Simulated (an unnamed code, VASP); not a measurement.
**NbAs in VASP and in the unnamed code**

```
Nb As
1.0
     2.11594    1.22164    3.14098
    -2.11594    1.22164    3.14098
     0.00000   -2.44327    3.14098
Nb As
1 1
Direct
  0.50000 0.50000 0.50000
  0.00000 0.00000 0.00000
```

Alike in both runs: task relaxation of cell and atoms; functional PBE; k mesh 6 × 6 × 6; occupations gaussian, width 0.2 eV; no spin polarisation.

|  | VASP | unnamed code |
| --- | --- | --- |
| version | VASP 6.6.1 | unnamed code |
| potentials or method | VASP PAW PBE potentials, release 64 (Nb_sv, As), cutoff 500 eV | scalar-relativistic, plane waves, PAW |
| valence electrons in the cell | 18 | 28 |

The unnamed code gave:

| Item | Value |
| --- | --- |
| gap on the k mesh at the Fermi level, each at its own relaxed structure (eV) | none |
| relaxed volume (Å³/atom) | 18.39 |
| relaxed cell length with the largest relative difference (Å) | 3.681 |

Which values does VASP return?

gap on the k mesh at the Fermi level, each at its own relaxed structure (eV): none; relaxed volume (Å³/atom): 18.36; relaxed cell length with the largest relative difference (Å): 3.761.

A gap of «none» marks a metal or a gap that the smearing closes. VASP's potentials hold 18 valence electrons a cell and the unnamed code's 28, so a difference there can come from the potentials and not from the codes.

Noted on VASP's run: the volume moved by over 15 %; too few bands were computed for a metal, which touches its energy and stress.

Run times:

- unnamed code: 3.4 s of wall time on 1 thread of an AMD EPYC 9R45 (Zen 5), started by `dft run input.yaml --threads 1 --pin off --max-ram 2560MiB --backend cpu --events-out ev --progress --plain --runs-dir out`.

Each run was timed once on a shared host, so it is rough. The unnamed code's time covers its whole relaxation, of 5 steps. The unnamed code was a development build. These times show the scale of the cost.
